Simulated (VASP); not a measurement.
Here is a VASP 6.6.1 calculation.

File INCAR:

```
SYSTEM = KRb
  ALGO = Normal
  EDIFF = 1E-7
  EDIFFG = -0.08
  ENCUT = 500
  GGA = PE
  GGA_COMPAT = .FALSE.
  IBRION = 2
  ISIF = 3
  ISMEAR = 0
  LASPH = .TRUE.
  LCHARG = .FALSE.
  LREAL = .FALSE.
  LWAVE = .FALSE.
  NELM = 120
  NELMIN = 4
  NSW = 36
  PREC = Accurate
  SIGMA = 0.2
```

The input KPOINTS:

```
k-points
0
G
  5 5 4
  0 0 0
```

Contents of POSCAR:

```
KRb
1.0
    3.8261565200      0.0000000000      0.0000000000
    0.0000000000      3.8261565200      0.0000000000
    0.0000000000      0.0000000000      5.5077033000
K Rb
1 1
Direct
    0.0000000000      0.0000000000      0.5000000000
    0.0000000000      0.0000000000      0.0000000000
```

Potentials or basis: VASP PAW PBE potentials, release 64 (K_sv, Rb_sv).

The run is started by

```sh
$ cat potpaw_PBE.64/K_sv/POTCAR potpaw_PBE.64/Rb_sv/POTCAR > POTCAR
$ mpirun -np 1 vasp_std > vasp.out
```

Problem. Estimate the space group after relaxing (to 0.1 Å).

Solution. P4/mmm (No. 123).

Problem. Predict the relaxed cell.

Solution. a = 4.458 Å, b = 4.458 Å, c = 8.622 Å, α = 90.00°, β = 90.00°, γ = 90.00°.

Problem. What does it give for the band gap on the k mesh?

Solution. Zero (bands 9 and 10 overlap by 2.24 eV).

The path:
```csv
step,energy change (eV),largest force (eV/Å),pressure (GPa),volume (Å³)
1,0.0000,0.0000,9.23,80.63
2,-1.5122,0.0000,3.03,109.82
3,-1.8711,0.0000,1.34,130.60
4,-1.9784,0.0000,-0.15,177.71
5,-2.0033,0.0000,0.22,161.45
6,-2.0028,0.0000,0.26,159.56
7,-2.0143,0.0000,0.17,163.49
8,-2.0241,0.0000,0.03,171.36
```

Caveat: the volume moved by over 15 % at a fixed basis, so the end points are rough.

The PBE cell relaxation behind this (2 atoms in its input) took 2.3 min of wall time on one MPI rank of Intel Xeon (Emerald Rapids). The host was shared with other jobs.
